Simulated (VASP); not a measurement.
# BP (F-43m) in VASP: single point with PBE

Aim: the single point of BP with PBE.

Program: VASP 6.6.1. These are calculated values, not measurements. Logs are shortened: lines on timing, memory, paths and dates and some standing lists are left out, and cuts for length are marked.

## (1) The cell of the first run

Symmetry: F-43m, No. 216, cubic system. The conventional cell has a = 4.548 Å, b = 4.548 Å, c = 4.548 Å, α = 90.00°, β = 90.00°, γ = 90.00°. B (site symmetry -43m) has 4 P at 1.97 Å within 2.6 Å. P (site symmetry -43m) has 4 B at 1.97 Å within 2.6 Å.

## (2) Single point, PBE

File INCAR:

```
SYSTEM = BP
  PREC = Accurate
  ENCUT = 500
  EDIFF = 1E-6
  ISMEAR = -1
  SIGMA = 0.01
  LREAL = .False.
  LASPH = .True.
  NELM = 120
  ALGO = Normal
  ISIF = 2
  LWAVE = .False.
  LCHARG = .True.
  GGA = PE
  LELF = .True.
  LVHAR = .True.
  NBANDS = 11
  GGA_COMPAT = .False.
```

File KPOINTS:

```
Automatic mesh
0
Gamma
  8 8 8
  0 0 0
```

File POSCAR:

```
BP
1.0
    0.0000000000      2.2740492018      2.2740492018
    2.2740492018      0.0000000000      2.2740492018
    2.2740492018      2.2740492018      0.0000000000
B P
1 1
Direct
    0.0000000000      0.0000000000      0.0000000000
    0.7499999994      0.7499999994      0.7499999994
```

Potentials or basis: VASP PAW PBE potentials, release 64 (B, P).

On the command line:

```console
$ cat potpaw_PBE.64/B/POTCAR potpaw_PBE.64/P/POTCAR > POTCAR
$ mpirun -np 1 vasp_std > vasp.out
```

OUTCAR:

```text
SYSTEM = BP
   PREC = Accurate
   ENCUT = 500
   EDIFF = 1E-6
   ISMEAR = -1
   LREAL = .False.
   LASPH = .True.
   NELM = 120
   ISIF = 2
   GGA = PE

 ion  position               nearest neighbor table
   1  0.000  0.000  0.000-   2 1.97   2 1.97   2 1.97   2 1.97
   2  0.750  0.750  0.750-   1 1.97   1 1.97   1 1.97   1 1.97

  LATTYP: Found a face centered cubic cell.
 ALAT       =     4.5480984036

  Lattice vectors:

 A1 = (   0.0000000000,   2.2740492018,   2.2740492018)
 A2 = (   2.2740492018,   0.0000000000,   2.2740492018)
 A3 = (   2.2740492018,   2.2740492018,   0.0000000000)

Analysis of symmetry for initial positions (statically):
=====================================================================
 Subroutine PRICEL returns:
 Original cell was already a primitive cell.

 Routine SETGRP: Setting up the symmetry group for a
 face centered cubic supercell.

 Subroutine GETGRP returns: Found 24 space group operations
 (whereof 24 operations were pure point group operations)
 out of a pool of 48 trial point group operations.

The static configuration has the point symmetry T_d .

Analysis of symmetry for dynamics (positions and initial velocities):
=====================================================================
 Subroutine PRICEL returns:
 Original cell was already a primitive cell.

 Routine SETGRP: Setting up the symmetry group for a
 face centered cubic supercell.

 Subroutine GETGRP returns: Found 24 space group operations
 (whereof 24 operations were pure point group operations)
 out of a pool of 48 trial point group operations.

The dynamic configuration has the point symmetry T_d .

 Subroutine INISYM returns: Found 24 space group operations
 (whereof 24 operations are pure point group operations),
 and found     1 'primitive' translations

----------------------------------------------------------------------------------------

                                     Primitive cell

  volume of cell :      23.5196

  direct lattice vectors                    reciprocal lattice vectors
     0.000000000  2.274049202  2.274049202    -0.219872112  0.219872112  0.219872112
     2.274049202  0.000000000  2.274049202     0.219872112 -0.219872112  0.219872112
     2.274049202  2.274049202  0.000000000     0.219872112  0.219872112 -0.219872112

  length of vectors
     3.215991223  3.215991223  3.215991223     0.380829669  0.380829669  0.380829669

  position of ions in fractional coordinates (direct lattice)
     0.000000000  0.000000000  0.000000000
     0.749999999  0.749999999  0.749999999

  ion indices of the primitive-cell ions
   primitive index   ion index
                 1           1
                 2           2

----------------------------------------------------------------------------------------

 KPOINTS: Automatic mesh

Automatic generation of k-mesh.
 Grid dimensions read from file:
 generate k-points for:    8    8    8

 Generating k-lattice:

  Cartesian coordinates                     Fractional coordinates (reciprocal lattice)
    -0.027484014  0.027484014  0.027484014     0.125000000  0.000000000  0.000000000
     0.027484014 -0.027484014  0.027484014     0.000000000  0.125000000  0.000000000
     0.027484014  0.027484014 -0.027484014     0.000000000  0.000000000  0.125000000

  Length of vectors
     0.047603709  0.047603709  0.047603709

  Shift w.r.t. Gamma in fractional coordinates (k-lattice)
     0.000000000  0.000000000  0.000000000

 Subroutine IBZKPT returns following result:
 ===========================================

 Found     29 irreducible k-points:

 Following reciprocal coordinates:
            Coordinates               Weight
  0.000000  0.000000  0.000000      1.000000
  0.125000  0.000000  0.000000      8.000000
  0.250000  0.000000  0.000000      8.000000
  0.375000  0.000000  0.000000      8.000000
  0.500000  0.000000  0.000000      4.000000
  0.125000  0.125000  0.000000      6.000000
[... 16 lines left out ...]
  0.500000  0.250000  0.125000     48.000000
 -0.375000  0.250000  0.125000     24.000000
 [... further k-points ...]
   k-points           NKPTS =     29   k-points in BZ     NKDIM =     29   number of bands    NBANDS=     11
   number of dos      NEDOS =    301   number of ions     NIONS =      2
   total plane-waves  NPLWV =  13824
   dimension x,y,z NGX =    24 NGY =   24 NGZ =   24
   dimension x,y,z NGXF=    48 NGYF=   48 NGZF=   48
   ions per type =               1   1
   NGX,Y,Z   is equivalent  to a cutoff of  12.41, 12.41, 12.41 a.u.
   NGXF,Y,Z  is equivalent  to a cutoff of  24.81, 24.81, 24.81 a.u.
 SYSTEM =  BP
   PREC   = accura    normal or accurate (medium, high low for compatibility)
   ISTART =      0    job   : 0-new  1-cont  2-samecut
   ICHARG =      2    charge: 1-file 2-atom 10-const
   ISPIN  =      1    spin polarized calculation?
   LNONCOLLINEAR =      F non collinear calculations
   LSORBIT =      F    spin-orbit coupling
   LASPH  =      T    aspherical Exc in radial PAW
   ENCUT  =  500.0 eV  36.75 Ry    6.06 a.u.   5.86  5.86  5.86*2*pi/ulx,y,z
   NELM   =    120;   NELMIN=  2; NELMDL= -5     # of ELM steps
   EDIFF  = 0.1E-05   stopping-criterion for ELM
   LREAL  =      F    real-space projection
   EDIFFG = 0.1E-04   stopping-criterion for IOM
   NSW    =      0    number of steps for IOM
   IBRION =     -1    ionic relax: 0-MD 1-quasi-New 2-CG
   NFREE  =      0    steps in history (QN), initial steepest desc. (CG)
   ISIF   =      2    stress and relaxation
   ISYM   =      2    0-nonsym 1-usesym 2-fastsym
   POTIM  = 0.5000    time-step for ionic-motion
   TEBEG  =    0.0;   TEEND  =   0.0 temperature during run
   PSTRESS=    0.0 pullay stress
   NELECT =       8.0000    total number of electrons
   NUPDOWN=      -1.0000    fix difference up-down
   EMIN   =  10.00;   EMAX   =-10.00  energy-range for DOS
   EFERMI =   0.00;   METHOD = LEGACY
   ISMEAR =    -1;   SIGMA  =   0.01  broadening in eV -4-tet -1-fermi 0-gaus
   EFERMI_NEDOS =   21; number of points for ismear=-14 and -15
   IALGO  =     38    algorithm
   IMIX   =      4    mixing-type and parameters
     AMIX     =   0.40;   BMIX     =  1.00
     AMIX_MAG =   1.60;   BMIX_MAG =  1.00
  volume/ion in A,a.u.               =      11.76        79.36
  Fermi-wavevector in a.u.,A,eV,Ry     =   1.142777  2.159536 17.768395  1.305940
  Thomas-Fermi vector in A             =   2.279474
   LORBIT       =      0    0 simple, 1 ext, 2 COOP (PROOUT), +10 PAW based schemes
   GGA     = PE    functional components
   LHFCALC =     F    Hartree Fock is set to
   AEXX    =    0.0000 exact exchange contribution
   IVDW    =     0    specifies the selected vdW correction
   LEPSILON=     F    determine dielectric tensor
   LRPA    =     F    only Hartree local field effects (RPA)
 non-spin polarized calculation
  energy-cutoff  :      500.00
  volume of cell :       23.52
 maximum number of plane-waves:       610
   NGX = 11   NGY = 11   NGZ = 11

 number of electron       8.0000000 magnetization

 Free energy of the ion-electron system (eV)
  ---------------------------------------------------
  ext. energy  EPLUGINS =         0.00000000
  ---------------------------------------------------
  free energy    TOTEN  =       -12.92870261 eV

  energy without entropy =      -12.92870261  energy(sigma->0) =      -12.92870261

 E-fermi :   7.5938     XC(G=0): -10.8781

 val. band max:        7.3549619509   @ k =   0.0000   0.0000   0.0000
 cond. band min:       8.6322781222   @ k =   0.3750   0.3750   0.0000
 fundamental gap:      1.2773161713
 Fermi energy:         7.5938377941

 k-point     1 :       0.0000    0.0000    0.0000
  band No.  band energies     occupation
      1      -8.0463      2.00000
      2       7.3550      2.00000
      3       7.3550      2.00000
      4       7.3550      2.00000
      5      10.7456      0.00000
      6      10.7456      0.00000
      7      10.7456      0.00000
      8      14.6280      0.00000
      9      18.8229      0.00000
     10      19.4642      0.00000
     11      19.4642      0.00000

 k-point     2 :       0.1250    0.0000    0.0000
  band No.  band energies     occupation
      1      -7.7668      2.00000
      2       5.5072      2.00000
      3       6.9293      2.00000
      4       6.9293      2.00000
      5      11.2703      0.00000
      6      11.3344      0.00000
      7      11.3344      0.00000
      8      15.4262      0.00000
      9      18.5627      0.00000
     10      18.5627      0.00000
     11      19.6523      0.00000

 k-point     3 :       0.2500    0.0000    0.0000
  band No.  band energies     occupation
      1      -6.9472      2.00000
      2       2.5289      2.00000
      3       6.2435      2.00000
      4       6.2435      2.00000
      5      11.3245      0.00000
      6      12.1041      0.00000
      7      12.1041      0.00000
      8      16.9027      0.00000
      9      18.3036      0.00000
     10      18.3036      0.00000
     11      20.3456      0.00000

 k-point     4 :       0.3750    0.0000    0.0000
  band No.  band energies     occupation
      1      -5.6944      2.00000
      2      -0.1811      2.00000
      3       5.7683      2.00000
      4       5.7683      2.00000
      5      11.1669      0.00000
      6      12.1671      0.00000
      7      12.1671      0.00000
      8      17.4879      0.00000
      9      19.9486      0.00000
     10      19.9486      0.00000
     11      21.1129      0.00000
[... 239 lines left out ...]
 k-point    22 :       0.3750    0.2500    0.1250
  band No.  band energies     occupation
      1      -6.2281      2.00000
      2       2.4341      2.00000
      3       3.5838      2.00000
      4       5.3870      2.00000
      5      10.8094      0.00000
      6      13.3414      0.00000
      7      13.5430      0.00000
      8      14.8440      0.00000
      9      18.9049      0.00000
     10      21.2015      0.00000
     11      22.8885      0.00000

 k-point    23 :       0.5000    0.2500    0.1250
  band No.  band energies     occupation
      1      -5.0065      2.00000
      2       0.2837      2.00000
      3       2.9303      2.00000
      4       4.6240      2.00000
      5      11.4565      0.00000
      6      12.8070      0.00000
      7      14.6491      0.00000
      8      15.6600      0.00000
      9      19.7267      0.00000
     10      20.7169      0.00000
     11      24.3608      0.00000

 k-point    24 :      -0.3750    0.2500    0.1250
  band No.  band energies     occupation
      1      -4.0938      2.00000
      2      -1.0518      2.00000
      3       2.8490      2.00000
      4       4.2588      2.00000
      5      11.5461      0.00000
      6      12.5306      0.00000
      7      15.6212      0.00000
      8      17.1027      0.00000
      9      17.7802      0.00000
     10      21.7299      0.00000
     11      24.1545      0.00000

 [... further k-points ...]
[... 5 lines left out ...]
  --------------------------------------------------------------------------------------
  -------------------------------------------------------------------------------------
  Total       -0.0246038     -0.0246038     -0.0246038      0.0000000     -0.0000000      0.0000000
  in kB       -1.6760346     -1.6760346     -1.6760346      0.0000000     -0.0000000      0.0000000
  external PRESSURE =      -1.6760346 kB  Pullay stress =       0.0000000 kB

 VOLUME and BASIS-vectors are now :
 -----------------------------------------------------------------------------
  energy-cutoff  :      500.00
  volume of cell :       23.52
      direct lattice vectors                 reciprocal lattice vectors
     0.000000000  2.274049202  2.274049202    -0.219872112  0.219872112  0.219872112
     2.274049202  0.000000000  2.274049202     0.219872112 -0.219872112  0.219872112
     2.274049202  2.274049202  0.000000000     0.219872112  0.219872112 -0.219872112

 POSITION                                       TOTAL-FORCE (eV/Angst)
 -----------------------------------------------------------------------------------
      0.00000      0.00000      0.00000        -0.000000     -0.000000      0.000000
      3.41107      3.41107      3.41107         0.000000      0.000000     -0.000000
 -----------------------------------------------------------------------------------
    total drift:                                0.000000      0.000000      0.000000

  FREE ENERGIE OF THE ION-ELECTRON SYSTEM (eV)
  ---------------------------------------------------
  free  energy   TOTEN  =       -12.9287026139 eV

  energy  without entropy=      -12.9287026139  energy(sigma->0) =      -12.92870261
```

Wall time 8.7 s (1 thread of Intel Xeon 8481C, shared host); peak memory 0.13 GiB.

Results:

```
Free energy            : -12.9287 eV
Pressure               : -0.2 GPa
Band gap on the k mesh : 1.28 eV (least direct gap 3.39 eV)
```

Levels at points of the mesh, in eV from the valence-band top:
```csv
k point,band 1,band 2,band 3,band 4,band 5,band 6,band 7,band 8
"(0.00, 0.00, 0.00)",-15.40,0.00,0.00,0.00,3.39,3.39,3.39,7.27
"(0.50, 0.00, 0.00)",-12.10,-8.99,-1.75,-1.75,3.74,4.71,4.71,10.10
"(0.50, 0.50, 0.00)",-10.58,-8.55,-4.09,-4.09,1.34,1.66,12.06,12.06
```
